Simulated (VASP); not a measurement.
# HfN: single point with PBE

Crystal: HfN.

```
Hf N
1.0
     0.00000    2.25600    2.25600
     2.25600    0.00000    2.25600
     2.25600    2.25600    0.00000
Hf N
1 1
Cartesian
  0.0000 0.0000 0.0000
  2.2560 2.2560 2.2560
```

```json
{
  "Program": "VASP 6.6.1",
  "Task": "single point",
  "Functional": "PBE",
  "Potentials or basis": "VASP PAW PBE potentials, release 64 (Hf_pv, N)",
  "Cutoff": "600 eV",
  "k mesh": "26 × 26 × 26",
  "Occupations": "gaussian, width 0.1 eV",
  "Spin": "no spin polarisation",
  "Dipole correction": "no",
  "Further INCAR settings": "ALGO = Normal; EDIFF = 1e-06; NBANDS = 14"
}
```

```json
{
  "Pressure": "4.0 GPa",
  "Band gap on the k mesh": "zero (an odd number of electrons rules out a gap without spin polarisation)"
}
```

Levels at points of the mesh, in eV from the Fermi level:
| k point | band 5 | band 6 | band 7 | band 8 | band 9 | band 10 | band 11 | band 12 |
| --- | --- | --- | --- | --- | --- | --- | --- | --- |
| (0.00, 0.00, 0.00) | -3.05 | -3.05 | -3.05 | -0.36 | -0.36 | -0.36 | 1.82 | 1.97 |
| (0.50, 0.00, 0.00) | -8.92 | -6.22 | -6.22 | 3.28 | 3.71 | 3.71 | 4.44 | 8.87 |
| (0.50, 0.50, 0.00) | -5.43 | -3.84 | -3.71 | -3.71 | 4.11 | 5.54 | 5.54 | 5.63 |

Run time: 4 min on 1 thread of Intel(R) Xeon(R) Processor (Emerald Rapids), with other jobs on the host, peak memory 0.34 GiB.

Caveat: the cell stands under pressure; spin-orbit coupling is left out, which moves the levels of the heavy elements; an odd number of electrons without spin polarisation forces a metal; a magnetic or distorted state may lie lower.
